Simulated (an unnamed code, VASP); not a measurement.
## One calculation of Si2P3, two programs

```
Si P
1.0
     4.49144    0.00000    0.00000
     0.00000    4.49144    0.00000
     0.00000    0.00000    4.49144
Si P
2 3
Direct
  0.00000 0.00000 0.00000
  0.50000 0.50000 0.50000
  0.50000 0.00000 0.00000
  0.00000 0.50000 0.00000
  0.00000 0.00000 0.50000
```

Alike in both runs: functional PBE; k mesh 8 × 8 × 8; occupations gaussian, width 0.1 eV; no spin polarisation.

The unnamed code relaxed the structure, and its values are those at the end. VASP's run is a single point on that final structure, the one shown.

|  | VASP | unnamed code |
| --- | --- | --- |
| version | VASP 6.6.1 | unnamed code |
| potentials or method | VASP PAW PBE potentials, release 64 (Si, P) | scalar-relativistic, plane waves, PAW |
| plane-wave cutoff (eV) | 520 | 420 |
| valence electrons in the cell | 23 | 23 |

```tsv
	VASP	unnamed code	unnamed code less VASP
gap on the k mesh at the Fermi level (eV)	none	none	-
pressure (GPa)	-0.1	0.0	+0.10
```

A gap of «none» marks a metal or a gap that the smearing closes.

Run times:

|  | unnamed code | VASP |
| --- | --- | --- |
| wall time | 7.1 s | not given |
| run on | 1 thread | 1 core |
| processor | Arm Neoverse V2 | Intel Xeon Platinum 8259CL (Skylake/Cascade Lake) |
| launch command | `dft run input.yaml --threads 1 --pin off --max-ram 2560MiB --backend cpu --events-out ev --progress --plain --runs-dir out` | `mpirun -np 1 vasp_std > vasp.out` |

Each time is that of a single run on a host shared with other jobs, which can slow it. The unnamed code's time covers its whole relaxation, of 2 steps. The unnamed code was a development build. These times show the scale of the cost.
